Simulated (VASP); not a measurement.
# Mg3CdTe4 (P-4m2) in VASP: relaxation of shape and atoms at fixed volume with PBE

Aim: the relaxation of shape and atoms at fixed volume of Mg3CdTe4 with PBE.

Everything below comes from runs of VASP 6.6.1. Logs are shortened: lines on timing, memory, paths and dates and some standing lists are left out, and cuts for length are marked.

## 1. The cell of the first run

It takes space group P-4m2 (No. 115, tetragonal). The conventional cell has a = 4.440 Å, b = 4.440 Å, c = 12.469 Å, α = 90.00°, β = 90.00°, γ = 90.00°. Mg (site symmetry 2mm) has 4 Te at 2.70 Å within 3.6 Å. Mg (site symmetry -4m2) has 4 Te at 2.70 Å within 3.6 Å. Cd (site symmetry -4m2) has 4 Te at 2.75 Å within 3.6 Å. Within 3.6 Å of Te (site symmetry 2mm) lie 4 Mg at 2.70 Å. Within 3.6 Å of Te (site symmetry 2mm) lie 2 Mg at 2.70 Å and 2 Cd at 2.75 Å.

## 2. Relaxation of shape and atoms at fixed volume, PBE (30.72 Å³/atom)

Contents of INCAR:

```
PREC = Accurate
ENCUT = 600
EDIFF = 1E-7
ISMEAR = 0
SIGMA = 0.02
LREAL = F
LASPH = T
NELM = 80
ALGO = Normal
ISIF = 4
LWAVE = F
LCHARG = F
GGA = PE
IBRION = 2
NSW = 50
EDIFFG = -0.01
```

Contents of KPOINTS:

```
regular mesh
0
Gamma
  6 6 2
```

Contents of POSCAR:

```
Mg3CdTe4
1.0
    4.4399323751      0.0000000000      0.0000000000
    0.0000000000      4.4399323751      0.0000000000
    0.0000000000      0.0000000000     12.4687699771
Mg Cd Te
3 1 4
Direct
    0.5000000000      0.5000000000      0.2527826601
    0.0000000000      0.0000000000      0.5000000000
    0.5000000000      0.5000000000      0.7472173399
    0.0000000000      0.0000000000      0.0000000000
    0.5000000000      0.0000000000      0.3763542569
    0.0000000000      0.5000000000      0.6236457431
    0.5000000000      0.0000000000      0.8699544610
    0.0000000000      0.5000000000      0.1300455390
```

Potentials or basis: VASP PAW PBE potentials, release 64 (Mg, Cd, Te).

Run with:

```
$ cat potpaw_PBE.64/Mg/POTCAR potpaw_PBE.64/Cd/POTCAR potpaw_PBE.64/Te/POTCAR > POTCAR
$ mpirun -np 1 vasp_std > vasp.out
```

OUTCAR:

```text
PREC = Accurate
   ENCUT = 600
   EDIFF = 1E-7
   ISMEAR = 0
   LREAL = F
   LASPH = T
   NELM = 80
   ISIF = 4
   GGA = PE
   IBRION = 2
   NSW = 50
   EDIFFG = -0.01

 ion  position               nearest neighbor table
   1  0.500  0.500  0.253-   8 2.70   8 2.70   5 2.70   5 2.70
   2  0.000  0.000  0.500-   5 2.70   6 2.70   6 2.70   5 2.70
   3  0.500  0.500  0.747-   7 2.70   7 2.70   6 2.70   6 2.70
   4  0.000  0.000  0.000-   7 2.75   8 2.75   8 2.75   7 2.75
   5  0.500  0.000  0.376-   1 2.70   1 2.70   2 2.70   2 2.70
   6  0.000  0.500  0.624-   3 2.70   3 2.70   2 2.70   2 2.70
   7  0.500  0.000  0.870-   3 2.70   3 2.70   4 2.75   4 2.75
   8  0.000  0.500  0.130-   1 2.70   1 2.70   4 2.75   4 2.75

  LATTYP: Found a simple tetragonal cell.
 ALAT       =     4.4399323751
 C/A-ratio  =     2.8083242995

  Lattice vectors:

 A1 = (   4.4399323751,   0.0000000000,   0.0000000000)
 A2 = (   0.0000000000,   4.4399323751,   0.0000000000)
 A3 = (   0.0000000000,   0.0000000000,  12.4687699771)

Analysis of symmetry for initial positions (statically):
=====================================================================
 Subroutine PRICEL returns:
 Original cell was already a primitive cell.

 Routine SETGRP: Setting up the symmetry group for a
 simple tetragonal supercell.

 Subroutine GETGRP returns: Found  8 space group operations
 (whereof  8 operations were pure point group operations)
 out of a pool of 16 trial point group operations.

The static configuration has the point symmetry D_2d.

Analysis of symmetry for dynamics (positions and initial velocities):
=====================================================================
 Subroutine PRICEL returns:
 Original cell was already a primitive cell.

 Routine SETGRP: Setting up the symmetry group for a
 simple tetragonal supercell.

 Subroutine GETGRP returns: Found  8 space group operations
 (whereof  8 operations were pure point group operations)
 out of a pool of 16 trial point group operations.

The dynamic configuration has the point symmetry D_2d.

 Subroutine INISYM returns: Found  8 space group operations
 (whereof  8 operations are pure point group operations),
 and found     1 'primitive' translations

----------------------------------------------------------------------------------------

                                     Primitive cell

  volume of cell :     245.7969

  direct lattice vectors                    reciprocal lattice vectors
     4.439932375  0.000000000  0.000000000     0.225228656  0.000000000  0.000000000
     0.000000000  4.439932375  0.000000000     0.000000000  0.225228656  0.000000000
     0.000000000  0.000000000 12.468769977     0.000000000  0.000000000  0.080200373

  length of vectors
     4.439932375  4.439932375 12.468769977     0.225228656  0.225228656  0.080200373

  position of ions in fractional coordinates (direct lattice)
     0.500000000  0.500000000  0.252782660
     0.000000000  0.000000000  0.500000000
     0.500000000  0.500000000  0.747217340
     0.000000000  0.000000000  0.000000000
     0.500000000  0.000000000  0.376354257
     0.000000000  0.500000000  0.623645743
     0.500000000  0.000000000  0.869954461
     0.000000000  0.500000000  0.130045539

  ion indices of the primitive-cell ions
   primitive index   ion index
                 1           1
                 2           2
                 3           3
                 4           4
                 5           5
                 6           6
                 7           7
                 8           8

----------------------------------------------------------------------------------------

 KPOINTS: regular mesh

Automatic generation of k-mesh.
 Grid dimensions read from file:
 generate k-points for:    6    6    2

 Generating k-lattice:

  Cartesian coordinates                     Fractional coordinates (reciprocal lattice)
     0.037538109  0.000000000  0.000000000     0.166666667  0.000000000  0.000000000
     0.000000000  0.037538109  0.000000000     0.000000000  0.166666667  0.000000000
     0.000000000  0.000000000  0.040100186     0.000000000  0.000000000  0.500000000

  Length of vectors
     0.037538109  0.037538109  0.040100186

  Shift w.r.t. Gamma in fractional coordinates (k-lattice)
     0.000000000  0.000000000  0.000000000

 Subroutine IBZKPT returns following result:
 ===========================================

 Found     20 irreducible k-points:

 Following reciprocal coordinates:
            Coordinates               Weight
  0.000000  0.000000  0.000000      1.000000
  0.166667  0.000000  0.000000      4.000000
  0.333333  0.000000  0.000000      4.000000
  0.500000  0.000000  0.000000      2.000000
  0.166667  0.166667  0.000000      4.000000
  0.333333  0.166667  0.000000      8.000000
[... 12 lines left out ...]
  0.500000  0.333333  0.500000      4.000000
  0.500000  0.500000  0.500000      1.000000
   k-points           NKPTS =     20   k-points in BZ     NKDIM =     20   number of bands    NBANDS=     26
   number of dos      NEDOS =    301   number of ions     NIONS =      8
   total plane-waves  NPLWV = 129600
   dimension x,y,z NGX =    36 NGY =   36 NGZ =  100
   dimension x,y,z NGXF=    72 NGYF=   72 NGZF=  200
   ions per type =               3   1   4
   NGX,Y,Z   is equivalent  to a cutoff of  13.48, 13.48, 13.33 a.u.
   NGXF,Y,Z  is equivalent  to a cutoff of  26.96, 26.96, 26.67 a.u.
 SYSTEM =  unknown system
   PREC   = accura    normal or accurate (medium, high low for compatibility)
   ISTART =      0    job   : 0-new  1-cont  2-samecut
   ICHARG =      2    charge: 1-file 2-atom 10-const
   ISPIN  =      1    spin polarized calculation?
   LNONCOLLINEAR =      F non collinear calculations
   LSORBIT =      F    spin-orbit coupling
   LASPH  =      T    aspherical Exc in radial PAW
   ENCUT  =  600.0 eV  44.10 Ry    6.64 a.u.   8.87  8.87 24.90*2*pi/ulx,y,z
   NELM   =     80;   NELMIN=  2; NELMDL= -5     # of ELM steps
   EDIFF  = 0.1E-06   stopping-criterion for ELM
   LREAL  =      F    real-space projection
   EDIFFG = -.1E-01   stopping-criterion for IOM
   NSW    =     50    number of steps for IOM
   IBRION =      2    ionic relax: 0-MD 1-quasi-New 2-CG
   NFREE  =      1    steps in history (QN), initial steepest desc. (CG)
   ISIF   =      4    stress and relaxation
   ISYM   =      2    0-nonsym 1-usesym 2-fastsym
   POTIM  = 0.5000    time-step for ionic-motion
   TEBEG  =    0.0;   TEEND  =   0.0 temperature during run
   PSTRESS=    0.0 pullay stress
   NELECT =      42.0000    total number of electrons
   NUPDOWN=      -1.0000    fix difference up-down
   EMIN   =  10.00;   EMAX   =-10.00  energy-range for DOS
   EFERMI =   0.00;   METHOD = LEGACY
   ISMEAR =     0;   SIGMA  =   0.02  broadening in eV -4-tet -1-fermi 0-gaus
   EFERMI_NEDOS =   21; number of points for ismear=-14 and -15
   IALGO  =     38    algorithm
   IMIX   =      4    mixing-type and parameters
     AMIX     =   0.40;   BMIX     =  1.00
     AMIX_MAG =   1.60;   BMIX_MAG =  1.00
  volume/ion in A,a.u.               =      30.72       207.34
  Fermi-wavevector in a.u.,A,eV,Ry     =   0.908446  1.716714 11.228538  0.825274
  Thomas-Fermi vector in A             =   2.032373
   LORBIT       =      0    0 simple, 1 ext, 2 COOP (PROOUT), +10 PAW based schemes
   GGA     = PE    functional components
   LHFCALC =     F    Hartree Fock is set to
   AEXX    =    0.0000 exact exchange contribution
   IVDW    =     0    specifies the selected vdW correction
   LEPSILON=     F    determine dielectric tensor
   LRPA    =     F    only Hartree local field effects (RPA)
 conjugate gradient relaxation of ions
 non-spin polarized calculation
 Gauss-broadening in eV      SIGMA  =   0.02
  energy-cutoff  :      600.00
  volume of cell :      245.80
 maximum number of plane-waves:      8233
 NGX is ok and might be reduce to    36

--------------------------------------- Ionic step        1  -------------------------------------------

 number of electron      42.0000004 magnetization

 Free energy of the ion-electron system (eV)
  ---------------------------------------------------
  ext. energy  EPLUGINS =         0.00000000
  ---------------------------------------------------
  free energy    TOTEN  =       -23.46689834 eV

  energy without entropy =      -23.46689834  energy(sigma->0) =      -23.46689834

------------------------ aborting loop because EDIFF is reached ----------------------------------------

  FORCE on cell =-STRESS in cart. coord.  units (eV):
  Direction    XX          YY          ZZ          XY          YZ          ZX
  --------------------------------------------------------------------------------------
  -------------------------------------------------------------------------------------
  Total        8.9039751      8.9039751      8.8441448      0.0000000      0.0000000      0.0000000
  in kB       58.0387692     58.0387692     57.6487773      0.0000000      0.0000000      0.0000000
  external PRESSURE =      57.9087719 kB  Pullay stress =       0.0000000 kB
[... 237 lines left out ...]
  energy  without entropy=      -23.4673731427  energy(sigma->0) =      -23.46737314

--------------------------------------- Ionic step        7  -------------------------------------------

 number of electron      42.0000005 magnetization

 Free energy of the ion-electron system (eV)
  ---------------------------------------------------
  ext. energy  EPLUGINS =         0.00000000
  ---------------------------------------------------
  free energy    TOTEN  =       -23.46742239 eV

  energy without entropy =      -23.46742239  energy(sigma->0) =      -23.46742239

 E-fermi :   2.8894     XC(G=0):  -8.4118

 val. band max:        2.7865395585   @ k =   0.0000   0.0000   0.0000
 cond. band min:       5.0526553490   @ k =   0.0000   0.0000   0.0000
 fundamental gap:      2.2661157905
 Fermi energy:         2.8894489539

 k-point     1 :       0.0000    0.0000    0.0000
  band No.  band energies     occupation
      1      -8.0854      2.00000
      2      -7.7369      2.00000
      3      -7.6125      2.00000
      4      -7.1301      2.00000
      5      -5.1644      2.00000
      6      -5.1644      2.00000
[... 604 lines left out ...]
  FREE ENERGIE OF THE ION-ELECTRON SYSTEM (eV)
  ---------------------------------------------------
  free  energy   TOTEN  =       -23.4674223913 eV

  energy  without entropy=      -23.4674223913  energy(sigma->0) =      -23.46742239

 reached required accuracy - stopping structural energy minimisation
```

Run time: 5.1 min. Hardware: 1 thread of AMD EPYC 9R45 (Zen 5), shared host; peak memory 0.45 GiB.

Results:

```
Free energy                  : -23.4674 eV
Energy gained by relaxing    : 0.1 meV/atom
Ionic steps                  : 7
Pressure after relaxing      : 5.8 GPa
Largest force after relaxing : 0.005 eV/Å
Band gap on the k mesh       : 2.27 eV
```

Forces on the atoms (eV/Å):
```
Mg   0.000  0.000 -0.004
Mg   0.000  0.000  0.000
Mg   0.000  0.000  0.004
Cd   0.000  0.000  0.000
Te   0.000  0.000  0.005
Te   0.000  0.000 -0.005
Te   0.000  0.000  0.001
Te   0.000  0.000 -0.001
```

The path:
| step | energy change (eV) | largest force (eV/Å) | pressure (GPa) | volume (Å³) |
| --- | --- | --- | --- | --- |
| 1 | 0.0000 | 0.0510 | 5.79 | 245.80 |
| 2 | -0.0002 | 0.0294 | 5.79 | 245.80 |
| 3 | -0.0003 | 0.0236 | 5.78 | 245.80 |
| 4 | -0.0003 | 0.0221 | 5.78 | 245.80 |
| 5 | -0.0004 | 0.0135 | 5.78 | 245.80 |
| 6 | -0.0005 | 0.0164 | 5.78 | 245.80 |
| 7 | -0.0005 | 0.0054 | 5.78 | 245.80 |

Final structure:
```yaml
crystal:
  lattice:
    - [4.44579, 0.00000, 0.00000]
    - [0.00000, 4.44579, 0.00000]
    - [0.00000, 0.00000, 12.43595]
  atoms:
    - { symbol: Mg, position: [0.50000, 0.50000, 0.25322] }
    - { symbol: Mg, position: [0.00000, 0.00000, 0.50000] }
    - { symbol: Mg, position: [0.50000, 0.50000, 0.74678] }
    - { symbol: Cd, position: [0.00000, 0.00000, 0.00000] }
    - { symbol: Te, position: [0.50000, 0.00000, 0.37651] }
    - { symbol: Te, position: [0.00000, 0.50000, 0.62349] }
    - { symbol: Te, position: [0.50000, 0.00000, 0.86927] }
    - { symbol: Te, position: [0.00000, 0.50000, 0.13073] }
```

Caveat: spin-orbit coupling is left out, which moves the levels of the heavy elements.
